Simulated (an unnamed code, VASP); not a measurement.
# ScPt: VASP beside the unnamed code

The input INCAR:

```
SYSTEM = ScPt
ALGO = Normal
EDIFF = 1E-8
ENCUT = 520
ISIF = 2
ISMEAR = -1
LASPH = .TRUE.
LCHARG = .FALSE.
LEFG = .TRUE.
LREAL = .FALSE.
LWAVE = .FALSE.
NBANDS = 18
NELM = 60
PREC = Accurate
SIGMA = 0.05
```

Contents of KPOINTS:

```
k-points
0
G
  10 10 10
  0 0 0
```

The input POSCAR:

```
ScPt
1.0
    3.2700000000      0.0327000000      0.0327000000
    0.0327000000      3.2700000000      0.0327000000
    0.0327000000      0.0327000000      3.2700000000
Sc Pt
1 1
Direct
    0.5000000000      0.5000000000      0.5000000000
    0.0000000000      0.0000000000      0.0000000000
```

Input for the unnamed code:

```yaml
crystal:
  lattice:
    - [3.27, 0.0327, 0.0327]
    - [0.0327, 3.27, 0.0327]
    - [0.0327, 0.0327, 3.27]
  atoms:
    - { symbol: Sc, position: [0.5, 0.5, 0.5] }
    - { symbol: Pt, position: [0.0, 0.0, 0.0] }
kpoints:
  mp_grid: { grid: [10, 10, 10] }
scf:
  occupations: { method: fermi_dirac, width: 0.05 }
hamiltonian:
  xc: lda
  pseudopotentials: { kind: all_electron, datasets: crystal }
output:
  forces: true
  stress: true
  eigenvalues: true
  efg: { contact_densities: true }
```

Change from the starting cell: equal xy, yz and zx shear strains of +2 %, crystal datasets.

Alike in both runs: task electric field gradients; functional LDA; k mesh 10 × 10 × 10; occupations fermi-dirac, width 0.05 eV; no spin polarisation.

|  | VASP | unnamed code |
| --- | --- | --- |
| version | VASP 6.6.1 | unnamed code |
| potentials or method | VASP PAW LDA potentials, release 64 (Sc_sv, Pt), cutoff 520 eV | all-electron PAW with datasets made for the crystal, scalar-relativistic |

VASP gave:

* pressure (GPa): -4.7
* traceless stress, the component that is largest in VASP (GPa): -0.94
* size of Vzz on the site where it differs most (V/Å²): 19.7

**Question.** What did the unnamed code give for the same quantities?

**Answer.** Pressure (GPa): -5.3; traceless stress, the component that is largest in VASP (GPa): -0.91; size of Vzz on the site where it differs most (V/Å²): 32.3.

LDA's correlation is that of Perdew and Zunger in VASP and of Perdew and Wang (1992) in the unnamed code. The unnamed code ran all-electron here, and VASP with PAW potentials.

Neither program's run includes spin-orbit coupling.

Cost of the runs:

- unnamed code: 11 s of wall time on 1 thread of an Intel Xeon 6975P-C (Granite Rapids), started by `dft run input.yaml --threads 1 --pin off --max-ram 3072MiB --backend cpu --events-out ev --progress --plain --runs-dir out`.

Each run was timed once on a host shared with other jobs, which can slow it. A time includes anything else that the run computed. The unnamed code was a development build.
